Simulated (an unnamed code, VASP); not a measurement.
# C in VASP and in the unnamed code

```
C
1.0
     0.00000    1.76575    1.76575
     1.76575    0.00000    1.76575
     1.76575    1.76575    0.00000
C
2
Direct
  0.50000 0.50000 0.50000
  0.75000 0.75000 0.75000
```

Alike in both runs: functional LDA; k mesh 10 × 10 × 10; occupations gaussian, width 0.1 eV; no spin polarisation.

The unnamed code relaxed the structure, and its values are those at the end. VASP's run is a single point on that final structure, the one shown.

|  | VASP | unnamed code |
| --- | --- | --- |
| version | VASP 6.6.1 | unnamed code |
| potentials or method | VASP PAW LDA potentials, release 64 (C_h), cutoff 910 eV | scalar-relativistic, plane waves, PAW |
| valence electrons in the cell | 8 | 8 |

```csv
,VASP,unnamed code,unnamed code less VASP
gap on the k mesh at the Fermi level (eV),4.21,4.21,+0.005
least direct gap on the mesh (eV),5.63,5.62,-0.004
```

LDA's correlation is that of Perdew and Zunger in VASP and of Perdew and Wang (1992) in the unnamed code.

Noted on VASP's run: the cutoff is short for stress, so the pressure is rough.

How long it took:

|  | VASP | unnamed code |
| --- | --- | --- |
| wall time | not given | 1.6 s |
| run on | 1 core | 2 threads |
| processor | Intel Xeon Platinum 8375C (Ice Lake) | AMD EPYC 7R43 (Zen 3) |
| launch command | `mpirun -np 1 vasp_std > vasp.out` | `dft run input.yaml --threads 2 --pin off --max-ram 6144MiB --backend cpu --events-out ev --progress --plain --runs-dir out` |

Each run was timed once on a shared host, so it is rough. The unnamed code's time covers its whole relaxation, of 4 steps. The unnamed code was a development build. These times show the scale of the cost.
